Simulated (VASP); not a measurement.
# GaAs (R3m) in VASP: single point with PBEsol

Aim: the single point of GaAs with PBEsol.

Everything below comes from runs of VASP 6.6.1. Logs are shortened: lines on timing, memory, paths and dates and some standing lists are left out, and cuts for length are marked.

## 1. The cell of the first run

It takes space group R3m (No. 160, trigonal). Conventional cell: a = 3.987 Å, b = 3.987 Å, c = 9.998 Å, α = 90.00°, β = 90.00°, γ = 120.00°. Ga (site symmetry 3m) has 4 As at 2.46 to 2.48 Å within 3.2 Å. As (site symmetry 3m) has 4 Ga at 2.46 to 2.48 Å within 3.2 Å.

## 2. Single point, PBEsol

INCAR reads:

```
ALGO     = Normal         # electronic algorithm
EDIFF    = 1E-6           # SCF threshold, eV
ENCUT    = 500            # plane-wave cutoff, eV
GGA      = PS             # functional
GGA_COMPAT= F            
ISIF     = 2              # what is computed and relaxed
ISMEAR   = 0              # smearing method
LASPH    = T              # aspherical terms in the spheres
LCHARG   = T              # write CHGCAR
LELF     = T              # ELF
LREAL    = F              # projectors in reciprocal space
LVHAR    = T            
LWAVE    = F              # write WAVECAR
NBANDS   = 16             # bands
NELM     = 120            # most SCF steps
PREC     = Accurate       # precision mode
SIGMA    = 0.01           # smearing width, eV
```

KPOINTS reads:

```
k-points
0
Gamma
  9 9 9
```

POSCAR reads:

```
GaAs
1.0
    0.0444198923      2.8638987296      2.8638987296
    2.8638987296      0.0444198923      2.8638987296
    2.8638987296      2.8638987296      0.0444198923
Ga As
1 1
Direct
    0.0009930146      0.0009930146      0.0009930146
    0.2490069854      0.2490069854      0.2490069854
```

Potentials or basis: VASP PAW PBE potentials, release 64 (Ga_d, As).

Command:

```bash
$ cat potpaw_PBE.64/Ga_d/POTCAR potpaw_PBE.64/As/POTCAR > POTCAR
$ mpirun -np 1 vasp_std > vasp.out
```

OUTCAR:

```text
EDIFF = 1E-6
   ENCUT = 500
   GGA = PS
   ISIF = 2
   ISMEAR = 0
   LASPH = T
   LREAL = F
   NELM = 120
   PREC = Accurate

 ion  position               nearest neighbor table
   1  0.001  0.001  0.001-   2 2.46   2 2.46   2 2.46   2 2.48
   2  0.249  0.249  0.249-   1 2.46   1 2.46   1 2.46   1 2.48

  LATTYP: Found a trigonal (rhomboedric) cell.
 ALAT       =     4.0504080034
 COS(alpha) =     0.5154482869

  Lattice vectors:

 A1 = (   0.0444198923,   2.8638987296,   2.8638987296)
 A2 = (   2.8638987296,   0.0444198923,   2.8638987296)
 A3 = (   2.8638987296,   2.8638987296,   0.0444198923)

Analysis of symmetry for initial positions (statically):
=====================================================================
 Subroutine PRICEL returns:
 Original cell was already a primitive cell.

 Routine SETGRP: Setting up the symmetry group for a
 trigonal (rhombohedral) supercell.

 Subroutine GETGRP returns: Found  6 space group operations
 (whereof  6 operations were pure point group operations)
 out of a pool of 12 trial point group operations.

The static configuration has the point symmetry C_3v.

Analysis of symmetry for dynamics (positions and initial velocities):
=====================================================================
 Subroutine PRICEL returns:
 Original cell was already a primitive cell.

 Routine SETGRP: Setting up the symmetry group for a
 trigonal (rhombohedral) supercell.

 Subroutine GETGRP returns: Found  6 space group operations
 (whereof  6 operations were pure point group operations)
 out of a pool of 12 trial point group operations.

The dynamic configuration has the point symmetry C_3v.

 Subroutine INISYM returns: Found  6 space group operations
 (whereof  6 operations are pure point group operations),
 and found     1 'primitive' translations

----------------------------------------------------------------------------------------

                                     Primitive cell

  volume of cell :      45.8860

  direct lattice vectors                    reciprocal lattice vectors
     0.044419892  2.863898730  2.863898730    -0.178702434  0.175973042  0.175973042
     2.863898730  0.044419892  2.863898730     0.175973042 -0.178702434  0.175973042
     2.863898730  2.863898730  0.044419892     0.175973042  0.175973042 -0.178702434

  length of vectors
     4.050408003  4.050408003  4.050408003     0.306378170  0.306378170  0.306378170

  position of ions in fractional coordinates (direct lattice)
     0.000993015  0.000993015  0.000993015
     0.249006985  0.249006985  0.249006985

  ion indices of the primitive-cell ions
   primitive index   ion index
                 1           1
                 2           2

----------------------------------------------------------------------------------------

 KPOINTS: k-points

Automatic generation of k-mesh.
 Grid dimensions read from file:
 generate k-points for:    9    9    9

 Generating k-lattice:

  Cartesian coordinates                     Fractional coordinates (reciprocal lattice)
    -0.019855826  0.019552560  0.019552560     0.111111111 -0.000000000 -0.000000000
     0.019552560 -0.019855826  0.019552560    -0.000000000  0.111111111 -0.000000000
     0.019552560  0.019552560 -0.019855826    -0.000000000 -0.000000000  0.111111111

  Length of vectors
     0.034042019  0.034042019  0.034042019

  Shift w.r.t. Gamma in fractional coordinates (k-lattice)
     0.000000000  0.000000000  0.000000000

 Subroutine IBZKPT returns following result:
 ===========================================

 Found     85 irreducible k-points:

 Following reciprocal coordinates:
            Coordinates               Weight
  0.000000  0.000000  0.000000      1.000000
  0.111111 -0.000000 -0.000000      6.000000
  0.222222 -0.000000 -0.000000      6.000000
  0.333333 -0.000000 -0.000000      6.000000
  0.444444 -0.000000 -0.000000      6.000000
  0.111111  0.111111 -0.000000      6.000000
[... 16 lines left out ...]
 -0.333333  0.333333  0.000000      6.000000
  0.444444  0.444444 -0.000000      6.000000
 [... further k-points ...]
   k-points           NKPTS =     85   k-points in BZ     NKDIM =     85   number of bands    NBANDS=     16
   number of dos      NEDOS =    301   number of ions     NIONS =      2
   total plane-waves  NPLWV =  27000
   dimension x,y,z NGX =    30 NGY =   30 NGZ =   30
   dimension x,y,z NGXF=    60 NGYF=   60 NGZF=   60
   ions per type =               1   1
   NGX,Y,Z   is equivalent  to a cutoff of  12.31, 12.31, 12.31 a.u.
   NGXF,Y,Z  is equivalent  to a cutoff of  24.63, 24.63, 24.63 a.u.
 SYSTEM =  unknown system
   PREC   = accura    normal or accurate (medium, high low for compatibility)
   ISTART =      0    job   : 0-new  1-cont  2-samecut
   ICHARG =      2    charge: 1-file 2-atom 10-const
   ISPIN  =      1    spin polarized calculation?
   LNONCOLLINEAR =      F non collinear calculations
   LSORBIT =      F    spin-orbit coupling
   LASPH  =      T    aspherical Exc in radial PAW
   ENCUT  =  500.0 eV  36.75 Ry    6.06 a.u.   7.38  7.38  7.38*2*pi/ulx,y,z
   NELM   =    120;   NELMIN=  2; NELMDL= -5     # of ELM steps
   EDIFF  = 0.1E-05   stopping-criterion for ELM
   LREAL  =      F    real-space projection
   EDIFFG = 0.1E-04   stopping-criterion for IOM
   NSW    =      0    number of steps for IOM
   IBRION =     -1    ionic relax: 0-MD 1-quasi-New 2-CG
   NFREE  =      0    steps in history (QN), initial steepest desc. (CG)
   ISIF   =      2    stress and relaxation
   ISYM   =      2    0-nonsym 1-usesym 2-fastsym
   POTIM  = 0.5000    time-step for ionic-motion
   TEBEG  =    0.0;   TEEND  =   0.0 temperature during run
   PSTRESS=    0.0 pullay stress
   NELECT =      18.0000    total number of electrons
   NUPDOWN=      -1.0000    fix difference up-down
   EMIN   =  10.00;   EMAX   =-10.00  energy-range for DOS
   EFERMI =   0.00;   METHOD = LEGACY
   ISMEAR =     0;   SIGMA  =   0.01  broadening in eV -4-tet -1-fermi 0-gaus
   EFERMI_NEDOS =   21; number of points for ismear=-14 and -15
   IALGO  =     38    algorithm
   IMIX   =      4    mixing-type and parameters
     AMIX     =   0.40;   BMIX     =  1.00
     AMIX_MAG =   1.60;   BMIX_MAG =  1.00
  volume/ion in A,a.u.               =      22.94       154.83
  Fermi-wavevector in a.u.,A,eV,Ry     =   1.198410  2.264667 19.540515  1.436187
  Thomas-Fermi vector in A             =   2.334300
   LORBIT       =      0    0 simple, 1 ext, 2 COOP (PROOUT), +10 PAW based schemes
   GGA     = PS    functional components
   LHFCALC =     F    Hartree Fock is set to
   AEXX    =    0.0000 exact exchange contribution
   IVDW    =     0    specifies the selected vdW correction
   LEPSILON=     F    determine dielectric tensor
   LRPA    =     F    only Hartree local field effects (RPA)
 non-spin polarized calculation
 Gauss-broadening in eV      SIGMA  =   0.01
  energy-cutoff  :      500.00
  volume of cell :       45.89
 maximum number of plane-waves:      1183
 NGX is ok and might be reduce to    30
   NGX = 15   NGY = 15   NGZ = 15

 number of electron      17.9999995 magnetization

 Free energy of the ion-electron system (eV)
  ---------------------------------------------------
  ext. energy  EPLUGINS =         0.00000000
  ---------------------------------------------------
  free energy    TOTEN  =        -9.08345843 eV

  energy without entropy =       -9.08345843  energy(sigma->0) =       -9.08345843

 E-fermi :   3.7900     XC(G=0):  -9.7039

 val. band max:        3.7206129210   @ k =   0.0000   0.0000   0.0000
 cond. band min:       3.9899445925   @ k =   0.0000   0.0000   0.0000
 fundamental gap:      0.2693316715
 Fermi energy:         3.7899864909

 k-point     1 :       0.0000    0.0000    0.0000
  band No.  band energies     occupation
      1     -11.0876      2.00000
      2     -11.0876      2.00000
      3     -11.0872      2.00000
      4     -11.0113      2.00000
      5     -11.0113      2.00000
      6      -8.9808      2.00000
[... 8 lines left out ...]
     15      13.7338      0.00000
     16      13.7338      0.00000

 k-point     2 :       0.1111   -0.0000   -0.0000
  band No.  band energies     occupation
      1     -11.0983      2.00000
      2     -11.0848      2.00000
      3     -11.0844      2.00000
      4     -11.0116      2.00000
      5     -11.0113      2.00000
      6      -8.8365      2.00000
[... 8 lines left out ...]
     15      12.8901      0.00000
     16      12.9848      0.00000

 k-point     3 :       0.2222   -0.0000   -0.0000
  band No.  band energies     occupation
      1     -11.1231      2.00000
      2     -11.0784      2.00000
      3     -11.0778      2.00000
      4     -11.0117      2.00000
      5     -11.0107      2.00000
      6      -8.4265      2.00000
[... 8 lines left out ...]
     15      12.5170      0.00000
     16      12.6310      0.00000

 k-point     4 :       0.3333   -0.0000   -0.0000
  band No.  band energies     occupation
      1     -11.1487      2.00000
      2     -11.0724      2.00000
      3     -11.0716      2.00000
      4     -11.0105      2.00000
      5     -11.0086      2.00000
      6      -7.8359      2.00000
[... 8 lines left out ...]
     15      13.0840      0.00000
     16      13.4038      0.00000
[... 324 lines left out ...]
 k-point    22 :      -0.4444    0.3333    0.0000
  band No.  band energies     occupation
      1     -11.1843      2.00000
      2     -11.0542      2.00000
      3     -11.0460      2.00000
      4     -11.0254      2.00000
      5     -11.0039      2.00000
      6      -6.6248      2.00000
[... 8 lines left out ...]
     15      14.7767      0.00000
     16      17.0020      0.00000

 k-point    23 :      -0.3333    0.3333    0.0000
  band No.  band energies     occupation
      1     -11.1784      2.00000
      2     -11.0598      2.00000
      3     -11.0506      2.00000
      4     -11.0184      2.00000
      5     -11.0085      2.00000
      6      -6.6831      2.00000
[... 8 lines left out ...]
     15      13.1626      0.00000
     16      17.6997      0.00000

 k-point    24 :       0.4444    0.4444   -0.0000
  band No.  band energies     occupation
      1     -11.1923      2.00000
      2     -11.0432      2.00000
      3     -11.0409      2.00000
      4     -11.0348      2.00000
      5     -10.9992      2.00000
      6      -6.6709      2.00000
[... 8 lines left out ...]
     15      16.6598      0.00000
     16      16.8459      0.00000

 [... further k-points ...]

------------------------ aborting loop because EDIFF is reached ----------------------------------------

  FORCE on cell =-STRESS in cart. coord.  units (eV):
  Direction    XX          YY          ZZ          XY          YZ          ZX
  --------------------------------------------------------------------------------------
  -------------------------------------------------------------------------------------
  Total       -0.2009999     -0.2009999     -0.2009999     -0.2441861     -0.2441861     -0.2441861
  in kB       -7.0182068     -7.0182068     -7.0182068     -8.5261139     -8.5261139     -8.5261139
  external PRESSURE =      -7.0182068 kB  Pullay stress =       0.0000000 kB

 VOLUME and BASIS-vectors are now :
 -----------------------------------------------------------------------------
  energy-cutoff  :      500.00
  volume of cell :       45.89
      direct lattice vectors                 reciprocal lattice vectors
     0.044419892  2.863898730  2.863898730    -0.178702434  0.175973042  0.175973042
     2.863898730  0.044419892  2.863898730     0.175973042 -0.178702434  0.175973042
     2.863898730  2.863898730  0.044419892     0.175973042  0.175973042 -0.178702434

 POSITION                                       TOTAL-FORCE (eV/Angst)
 -----------------------------------------------------------------------------------
      0.00573      0.00573      0.00573        -0.000064     -0.000064     -0.000064
      1.43732      1.43732      1.43732         0.000064      0.000064      0.000064
 -----------------------------------------------------------------------------------
    total drift:                                0.000018      0.000018      0.000019

  FREE ENERGIE OF THE ION-ELECTRON SYSTEM (eV)
  ---------------------------------------------------
  free  energy   TOTEN  =        -9.0834584278 eV

  energy  without entropy=       -9.0834584278  energy(sigma->0) =       -9.08345843
```

Wall time 98 s (1 thread of Intel Xeon 8259CL, shared host); peak memory 0.21 GiB.

Results:

| Property | Result |
| --- | --- |
| Free energy | -9.0835 eV |
| Pressure | -0.7 GPa |
| Band gap on the k mesh | 0.27 eV |

Caveat: semilocal functionals underestimate gaps, and a narrow one can read as zero; the PAW data sets were made with another functional, which shifts forces and pressure a little.
